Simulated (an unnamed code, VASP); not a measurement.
# Nb2Te5: VASP beside the unnamed code

```
Nb Te
1.0
     3.59510    0.00000    0.00000
    -1.79755    3.11345    0.00000
     0.00000    0.00000   18.33749
Nb Te
2 5
Direct
  0.00000 0.00000 0.71806
  0.00000 0.00000 0.28194
  0.66667 0.33333 0.82112
  0.33333 0.66667 0.61496
  0.33333 0.66667 0.17888
  0.66667 0.33333 0.38504
  0.00000 0.00000 0.00000
```

Alike in both runs: task relaxation of cell and atoms; functional PBE; k mesh 12 × 12 × 2; occupations gaussian, width 0.1 eV; no spin polarisation.

|  | VASP | unnamed code |
| --- | --- | --- |
| version | VASP 6.6.1 | unnamed code |
| potentials or method | VASP PAW PBE potentials, release 64 (Nb_sv, Te) | scalar-relativistic, plane waves, PAW |
| plane-wave cutoff (eV) | 590 | 420 |
| valence electrons in the cell | 56 | 106 |

```tsv
	VASP	unnamed code	unnamed code less VASP
gap on the k mesh at the Fermi level, each at its own relaxed structure (eV)	none	none	-
relaxed volume (Å³/atom)	29.25	29.32	+0.075
relaxed length of the cell vector where the two differ most in proportion (Å)	18.317	18.337	+0.0204
```

A gap of «none» marks a metal or a gap that the smearing closes. VASP's potentials hold 56 valence electrons a cell and the unnamed code's 106, so a difference there can come from the potentials and not from the codes.

Spin-orbit coupling is off throughout.

Time and hardware:

- unnamed code: 24 s of wall time on 3 threads of an Intel Xeon 6975P-C (Granite Rapids), started by `dft run input.yaml --threads 3 --pin off --max-ram 7680MiB --backend cpu --events-out ev --progress --plain --runs-dir out`.

Each time is that of a single run on a shared host, so it is rough. The unnamed code's time covers its whole relaxation, of 5 steps. The unnamed code was a development build.
